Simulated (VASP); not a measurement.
# RbHgF2 (P1) in VASP: single point with r2SCAN

Aim: the single point of RbHgF2 with r2SCAN.

All numbers are computed with VASP 6.6.1; they aren't measurements. Logs are shortened: lines on timing, memory, paths and dates and some standing lists are left out, and cuts for length are marked.

**1. The cell of the first run**

The typed cell holds 4 atoms: a = 4.384 Å, b = 4.615 Å, c = 4.401 Å, α = 94.06°, β = 90.62°, γ = 92.02°.

**2. Single point, r2SCAN**

Contents of POSCAR:

```
RbHgF2
1.0
    4.3835640000     -0.0797720000     -0.0252160000
   -0.0797720000      4.6113720000     -0.1597140000
   -0.0252160000     -0.1597140000      4.3979670000
Rb Hg F
1 1 2
Direct
    0.0030380000      0.9887360000      0.9871010000
    0.4947690000      0.4806340000      0.4902570000
    0.4871250000      0.0028350000      0.4769600000
    0.4937270000      0.5063080000      0.9858550000
```

Contents of INCAR.step1:

```
SYSTEM = RbHgF2
PREC = Accurate ; ENCUT = 580
ISMEAR = -1 ; SIGMA = 0.0152
LREAL = .FALSE. ; LASPH = .TRUE.
NELM = 120 ; NBANDS = 26
GGA = PE ; ALGO = Normal
EDIFF = 1E-5 ; LWAVE = .TRUE.
LCHARG = .FALSE. ; GGA_COMPAT = .FALSE.
```

Contents of INCAR.step2:

```
SYSTEM = RbHgF2
PREC = Accurate ; ENCUT = 580
EDIFF = 1E-6 ; ISMEAR = -1
SIGMA = 0.0152 ; LREAL = .FALSE.
LASPH = .TRUE. ; NELM = 120
ALGO = Normal ; ISIF = 2
LWAVE = .FALSE. ; LCHARG = .FALSE.
METAGGA = R2SCAN ; LMIXTAU = .TRUE.
NBANDS = 26 ; ISTART = 1
GGA_COMPAT = .FALSE.
```

Contents of KPOINTS:

```
Automatic mesh
0
Gamma
  4 4 4
  0.5 0 0.5
```

Potentials or basis: VASP PAW PBE potentials, release 64 (Rb_sv, Hg, F).

Started as:

```bash
$ cat potpaw_PBE.64/Rb_sv/POTCAR potpaw_PBE.64/Hg/POTCAR potpaw_PBE.64/F/POTCAR > POTCAR
$ cp INCAR.step1 INCAR
$ mpirun -np 1 vasp_std > vasp.out
$ cp INCAR.step2 INCAR
$ mpirun -np 1 vasp_std > vasp.out
```

OUTCAR:

```text
SYSTEM = RbHgF2
   PREC = Accurate
   ENCUT = 580
   EDIFF = 1E-6
   ISMEAR = -1
   LREAL = .FALSE.
   LASPH = .TRUE.
   NELM = 120
   ISIF = 2
   METAGGA = R2SCAN
   ISTART = 1

 ion  position               nearest neighbor table
   1  0.003  0.989  0.987-   3 3.00   4 3.10   3 3.11   3 3.14   4 3.15   4 3.16   3 3.18   4 3.33
                             2 3.68   2 3.75   2 3.83   2 3.84   2 3.88   2 3.98   2 3.98   2 4.00
   2  0.495  0.481  0.490-   4 2.18   3 2.20   4 2.23   3 2.42   1 3.68   1 3.75   1 3.83   1 3.84
                             1 3.88   1 3.98   1 3.98   1 4.00
   3  0.487  0.003  0.477-   2 2.20   2 2.42   1 3.00   1 3.11   1 3.14   1 3.18
   4  0.494  0.506  0.986-   2 2.18   2 2.23   1 3.10   1 3.15   1 3.16   1 3.33

  LATTYP: Found a triclinic cell.
 ALAT       =     4.6148265250
 B/A-ratio  =     1.3548455990
 C/A-ratio  =     1.6624470844
 COS(alpha) =     0.0089308257
 COS(beta)  =     0.5810907810
 COS(gamma) =     0.7133626550

  Lattice vectors:

 A1 = (   0.0797720000,  -4.6113720000,   0.1597140000)
 A2 = (  -4.3037920000,  -4.5316000000,   0.1849300000)
 A3 = (   4.4885520000,  -4.5314300000,  -4.2634690000)

Analysis of symmetry for initial positions (statically):
=====================================================================
 Subroutine PRICEL returns:
 Original cell was already a primitive cell.

 Routine SETGRP: Setting up the symmetry group for a
 triclinic supercell.

 Subroutine GETGRP returns: Found  1 space group operations
 (whereof  1 operations were pure point group operations)
 out of a pool of  2 trial point group operations.

The static configuration has the point symmetry C_1 .

Analysis of symmetry for dynamics (positions and initial velocities):
=====================================================================
 Subroutine PRICEL returns:
 Original cell was already a primitive cell.

 Routine SETGRP: Setting up the symmetry group for a
 triclinic supercell.

 Subroutine GETGRP returns: Found  1 space group operations
 (whereof  1 operations were pure point group operations)
 out of a pool of  2 trial point group operations.

The dynamic configuration has the point symmetry C_1 .

 Subroutine INISYM returns: Found  1 space group operations
 (whereof  1 operations are pure point group operations),
[... 95 lines left out ...]
   LNONCOLLINEAR =      F non collinear calculations
   LSORBIT =      F    spin-orbit coupling
   LASPH  =      T    aspherical Exc in radial PAW
   ENCUT  =  580.0 eV  42.63 Ry    6.53 a.u.   8.61  9.06  8.64*2*pi/ulx,y,z
   NELM   =    120;   NELMIN=  2; NELMDL=  0     # of ELM steps
   EDIFF  = 0.1E-05   stopping-criterion for ELM
   LREAL  =      F    real-space projection
   EDIFFG = 0.1E-04   stopping-criterion for IOM
   NSW    =      0    number of steps for IOM
   IBRION =     -1    ionic relax: 0-MD 1-quasi-New 2-CG
   NFREE  =      0    steps in history (QN), initial steepest desc. (CG)
   ISIF   =      2    stress and relaxation
   ISYM   =      2    0-nonsym 1-usesym 2-fastsym
   POTIM  = 0.5000    time-step for ionic-motion
   TEBEG  =    0.0;   TEEND  =   0.0 temperature during run
   PSTRESS=    0.0 pullay stress
   NELECT =      35.0000    total number of electrons
   NUPDOWN=      -1.0000    fix difference up-down
   EMIN   =  10.00;   EMAX   =-10.00  energy-range for DOS
   EFERMI =   0.00;   METHOD = LEGACY
   ISMEAR =    -1;   SIGMA  =   0.02  broadening in eV -4-tet -1-fermi 0-gaus
   EFERMI_NEDOS =   21; number of points for ismear=-14 and -15
   IALGO  =     38    algorithm
   IMIX   =      4    mixing-type and parameters
     AMIX     =   0.40;   BMIX     =  1.00
     AMIX_MAG =   1.60;   BMIX_MAG =  1.00
  volume/ion in A,a.u.               =      22.19       149.74
  Fermi-wavevector in a.u.,A,eV,Ry     =   1.200498  2.268612 19.608646  1.441195
  Thomas-Fermi vector in A             =   2.336332
   LORBIT       =      0    0 simple, 1 ext, 2 COOP (PROOUT), +10 PAW based schemes
   METAGGA = R2SCAN    functional components
   LHFCALC =     F    Hartree Fock is set to
   AEXX    =    0.0000 exact exchange contribution
   IVDW    =     0    specifies the selected vdW correction
   LEPSILON=     F    determine dielectric tensor
   LRPA    =     F    only Hartree local field effects (RPA)
 non-spin polarized calculation
  energy-cutoff  :      580.00
  volume of cell :       88.76
 maximum number of plane-waves:      2830
 NGX is ok and might be reduce to    36
   NGX = 17   NGY = 19   NGZ = 17

 number of electron      34.9999996 magnetization

 Free energy of the ion-electron system (eV)
  ---------------------------------------------------
  ext. energy  EPLUGINS =         0.00000000
  ---------------------------------------------------
  free energy    TOTEN  =       -76.27949849 eV

  energy without entropy =      -76.27803348  energy(sigma->0) =      -76.27876599

 E-fermi :   1.6063     XC(G=0):  -9.0594

 val. band max:        1.5775547121   @ k =   0.1250   0.5000   0.1250
 cond. band min:       1.6327695866   @ k =   0.1250  -0.2500   0.3750
 fundamental gap:      0.0552148746
 Fermi energy:         1.6063326459

 k-point     1 :       0.1250    0.0000    0.1250
  band No.  band energies     occupation
      1     -27.0994      2.00000
      2     -24.1951      2.00000
      3     -23.4968      2.00000
      4     -10.7017      2.00000
      5     -10.6433      2.00000
      6     -10.5448      2.00000
[... 685 lines left out ...]
     25      10.0408      0.00000
     26      10.5827      0.00000

 [... further k-points ...]

------------------------ aborting loop because EDIFF is reached ----------------------------------------

  FORCE on cell =-STRESS in cart. coord.  units (eV):
  Direction    XX          YY          ZZ          XY          YZ          ZX
  --------------------------------------------------------------------------------------
  -------------------------------------------------------------------------------------
  Total       -2.1713425      5.5223858      6.0723692      0.0870383      0.2192596      0.0513108
  in kB      -39.1949789     99.6847771    109.6125458      1.5711318      3.9578627      0.9262133
  external PRESSURE =      56.7007813 kB  Pullay stress =       0.0000000 kB

 VOLUME and BASIS-vectors are now :
 -----------------------------------------------------------------------------
  energy-cutoff  :      580.00
  volume of cell :       88.76
      direct lattice vectors                 reciprocal lattice vectors
     4.383564000 -0.079772000 -0.025216000     0.228205996  0.003998075  0.001453624
    -0.079772000  4.611372000 -0.159714000     0.003998075  0.217198344  0.007910571
    -0.025216000 -0.159714000  4.397967000     0.001453624  0.007910571  0.227673396

 POSITION                                       TOTAL-FORCE (eV/Angst)
 -----------------------------------------------------------------------------------
     -0.09045      4.40153      4.18325        -0.016869     -0.042129     -0.001723
      2.11815      2.09861      2.06689         0.053676      0.944057     -0.404700
      2.12309     -0.10196      2.08492        -0.023961     -0.970380      0.018746
      2.09904      2.13793      4.24244        -0.012846      0.068451      0.387677
 -----------------------------------------------------------------------------------
    total drift:                               -0.000052     -0.002388     -0.001622

  FREE ENERGIE OF THE ION-ELECTRON SYSTEM (eV)
  ---------------------------------------------------
  free  energy   TOTEN  =       -76.2794984928 eV

  energy  without entropy=      -76.2780334814  energy(sigma->0) =      -76.27876599
```

OUTCAR.step1:

```text
SYSTEM = RbHgF2
   PREC = Accurate
   ENCUT = 580
   ISMEAR = -1
   LREAL = .FALSE.
   LASPH = .TRUE.
[... 931 lines left out ...]
      2.11815      2.09861      2.06689         0.051417      0.946553     -0.409507
      2.12309     -0.10196      2.08492        -0.018882     -0.986056      0.023976
      2.09904      2.13793      4.24244        -0.009799      0.081339      0.389942
 -----------------------------------------------------------------------------------
    total drift:                                0.000474      0.000427      0.000214

  FREE ENERGIE OF THE ION-ELECTRON SYSTEM (eV)
  ---------------------------------------------------
  free  energy   TOTEN  =       -10.9725327294 eV

  energy  without entropy=      -10.9701357456  energy(sigma->0) =      -10.97133424
```

Run time: 3.3 min. Hardware: 1 thread of Intel Xeon (Emerald Rapids), shared host; peak memory 0.27 GiB.

What came out:

```
Free energy            : -76.2795 eV
Pressure               : 5.7 GPa
Largest force          : 1.029 eV/Å
Band gap on the k mesh : zero (an odd number of electrons rules out a gap without spin polarisation)
```

Forces in eV/Å, atoms in the order of the input:
```
Rb  -0.017 -0.042 -0.002
Hg   0.054  0.944 -0.405
F   -0.024 -0.970  0.019
F   -0.013  0.068  0.388
```

Stress tensor (GPa, compression positive):
```
-3.92  0.16  0.09
 0.16  9.97  0.40
 0.09  0.40 10.96
```

Caveat: the stress differs along the axes, from -4 to 11 GPa; the PAW data sets were made with another functional, which shifts forces and pressure a little; spin-orbit coupling is left out, which moves the levels of the heavy elements; an odd number of electrons without spin polarisation forces a metal; a magnetic or distorted state may lie lower.

The gap in the log of VASP goes by the Fermi energy; the results here count the filled bands.